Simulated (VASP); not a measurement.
W, 2 atoms in the cell. Symmetry: Pmmn, No. 59, orthorhombic system. The conventional cell has a = 2.871 Å, b = 4.060 Å, c = 2.871 Å, α = 90.00°, β = 90.00°, γ = 90.00°. Within 3.6 Å of W (site symmetry mm2) lie 12 W at 2.69 to 3.09 Å.  This cell differs from its parent crystal: atoms displaced along a vibrational mode.

| Quantity | Value |
| --- | --- |
| Program | VASP 6.6.1 |
| Task | single point |
| Functional | PBEsol |
| Potentials or basis | VASP PAW PBE potentials, release 64 (W_sv) |
| Cutoff | 520 eV |
| k mesh | 16 × 16 × 12 |
| Occupations | gaussian, width 0.15 eV |
| Spin | no spin polarisation |
| Dipole correction | no |
| Further INCAR settings | ALGO = Fast; EDIFF = 1e-06; NBANDS = 21 |

Potentials or basis: VASP PAW PBE potentials, release 64 (W_sv).

Command:

```bash
$ cat potpaw_PBE.64/W_sv/POTCAR > POTCAR
$ mpirun -np 1 vasp_std > vasp.out
```

Hardware: 1 thread of Intel(R) Xeon(R) Platinum 8488C (Sapphire Rapids), with other jobs on the host.

**Question.** How long does it take, and how much memory?

**Answer.** Run time: 2.5 min on 1 thread of Intel(R) Xeon(R) Platinum 8488C (Sapphire Rapids), on a shared host, peak memory 0.4 GiB. Counts: scf iterations 14, k points 567.
